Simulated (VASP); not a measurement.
The system is Cd4SeS3.

```xyz
8
Lattice="3.7977 0.0000 0.0000 0.0000 3.7977 0.0000 0.0000 0.0000 13.1584" Properties=species:S:1:pos:R:3 pbc="T T T"
Cd    1.8989    0.0000   11.4034
Cd    1.8989    0.0000    4.9727
Cd    0.0000    1.8989    8.1857
Cd    0.0000    1.8989    1.7551
Se    0.0000    0.0000    0.0000
S     0.0000    0.0000    6.5792
S     0.0000    0.0000    9.7916
S     0.0000    0.0000    3.3668
```

The cell was generated, and may not be a known phase.

| Property | Result |
| --- | --- |
| Program | VASP 6.6.1 |
| Task | relaxation of cell and atoms |
| Functional | PBE |
| Potentials or basis | VASP PAW PBE potentials, release 64 (Cd, Se, S) |
| Cutoff | 500 eV |
| k mesh | 3 × 3 × 1 |
| Occupations | gaussian, width 0.15 eV |
| Spin | no spin polarisation |

At the start: pressure 13.1 GPa; volume 23.72 Å³/atom.

**Question.** How do energy, volume and symmetry change on relaxing?

**Answer.** Over 5 steps the energy falls by 167.3 meV/atom and the volume is 28.11 Å³/atom (+18.5 %); space group P-4m2 (No. 115, to 0.1 Å) before and after.

The path:
```tsv
step	energy change (eV)	largest force (eV/Å)	pressure (GPa)	volume (Å³)
1	0.0000	0.2152	13.05	189.78
2	-0.9924	0.0970	-3.93	247.70
3	-1.3366	0.0917	0.07	224.61
4	-1.3363	0.0915	-0.09	225.35
5	-1.3381	0.0575	0.06	224.84
```

Final structure:
```xyz
8
Lattice="3.9731 0.0000 0.0000 0.0000 3.9731 0.0000 0.0000 0.0000 14.2438" Properties=species:S:1:pos:R:3 pbc="T T T"
Cd    1.9865    3.9731   12.3448
Cd    1.9865    3.9731    5.3823
Cd    0.0000    1.9865    8.8615
Cd    0.0000    1.9865    1.8990
Se    0.0000    3.9731   14.2438
S     0.0000    3.9731    7.1219
S     0.0000    3.9731   10.6109
S     0.0000    3.9731    3.6328
```

Caveat: the k points lie up to 0.53 Å⁻¹ apart in the final cell; the volume moved by over 15 % at a fixed basis, so the end points are rough; the relaxation stopped at a loose force limit of 0.08 eV/Å, so its end isn't a converged minimum.

Cost: the PBE cell relaxation behind this (8 atoms in its input) took 2.8 min on one MPI rank of Intel Xeon 8481C. Launch command: `mpirun -np 1 vasp_std > vasp.out`. The host was shared with other jobs.
